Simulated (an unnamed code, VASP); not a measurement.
## TiSi2: VASP beside the unnamed code

Contents of INCAR:

```
SYSTEM = TiSi2
PREC = Accurate ; ENCUT = 520
EDIFF = 1E-7 ; ISMEAR = 0
SIGMA = 0.15 ; LREAL = .False.
LASPH = .True. ; NELM = 80
ALGO = Normal ; ISIF = 2
LWAVE = .False. ; LCHARG = .False.
GGA = PS ; NBANDS = 29
```

The input KPOINTS:

```
regular mesh
0
Gamma
  14 14 12
  0 0 0
```

File POSCAR:

```
TiSi2
1.0
    1.7408525600     -6.2640570523      0.0000000000
    1.7408525600      6.2640570523      0.0000000000
    0.0000000000      0.0000000000      3.5200096160
Ti Si
2 4
Direct
    0.8975108623      0.1024891377      0.7500000000
    0.1024891377      0.8975108623      0.2500000000
    0.5599809709      0.4400190291      0.7500000000
    0.4400190291      0.5599809709      0.2500000000
    0.2497198722      0.7502801278      0.7500000000
    0.7502801278      0.2497198722      0.2500000000
```

Input for the unnamed code:

```yaml
crystal:
  lattice:
    - [1.74085256, -6.2640570523, 0.0]
    - [1.74085256, 6.2640570523, 0.0]
    - [0.0, 0.0, 3.520009616]
  atoms:
    - { symbol: Ti, position: [0.8975108623, 0.1024891377, 0.75] }
    - { symbol: Ti, position: [0.1024891377, 0.8975108623, 0.25] }
    - { symbol: Si, position: [0.5599809709, 0.4400190291, 0.75] }
    - { symbol: Si, position: [0.4400190291, 0.5599809709, 0.25] }
    - { symbol: Si, position: [0.2497198722, 0.7502801278, 0.75] }
    - { symbol: Si, position: [0.7502801278, 0.2497198722, 0.25] }
basis:
  ecutwfc: 520.0
kpoints:
  mp_grid: { grid: [14, 14, 12] }
hamiltonian:
  xc: pbesol
  pseudopotentials: { kind: paw, paw: { folder: soft_1 } }
scf:
  occupations: { method: gaussian, width: 0.15 }
output:
  forces: true
  stress: true
  eigenvalues: true
  write_density: true
  write_potential: true
  elf: true
  volumetric_format: npy
```

Change from the starting cell: volume 12.795 Å^3 an atom, stretch along b over the lengths across it, relative to the relaxed cell 0.9480.

Alike in both runs: task single point; functional PBEsol; k mesh 14 × 14 × 12; occupations gaussian, width 0.15 eV; no spin polarisation.

|  | VASP | unnamed code |
| --- | --- | --- |
| version | VASP 6.6.1 | unnamed code |
| potentials or method | VASP PAW PBE potentials, release 64 (Ti_sv, Si) | scalar-relativistic, plane waves, PAW |
| plane-wave cutoff (eV) | 520 | 520 |
| valence electrons in the cell | 40 | 40 |

The unnamed code gave:

| Item | Value |
| --- | --- |
| gap on the k mesh at the Fermi level (eV) | none |
| pressure (GPa) | 14.0 |
| traceless stress, the component that is largest in VASP (GPa) | 8.58 |
| rms of the force components (eV/Å) | 0.341 |

Q: What did VASP give for the same quantities?

A: gap on the k mesh at the Fermi level (eV): none; pressure (GPa): 14.2; traceless stress, the component that is largest in VASP (GPa): 8.53; rms of the force components (eV/Å): 0.342.

VASP's potentials were made for PBE, not for PBEsol, and the unnamed code warns of the same on its side. Atom by atom the forces differ by 0.001 eV/Å (rms over components). A gap of «none» marks a metal or a gap that the smearing closes. With one functional, cell and mesh, what is left measures potentials, basis and numerics.

Cost of the runs:

|  | VASP | unnamed code |
| --- | --- | --- |
| wall time | not given | 38 s |
| run on | 1 core | 4 threads |
| processor | Intel Xeon 8259CL | Arm Neoverse N1 |
| launch command | `mpirun -np 1 vasp_std > vasp.out` | `dft run input.yaml --threads 4 --pin off --max-ram 8192MiB --backend cpu --events-out ev --progress --plain --runs-dir out` |

Each time is that of a single run on a host shared with other jobs, which can slow it. A time includes anything else that the run computed. The unnamed code was a development build. These times show the scale of the cost.
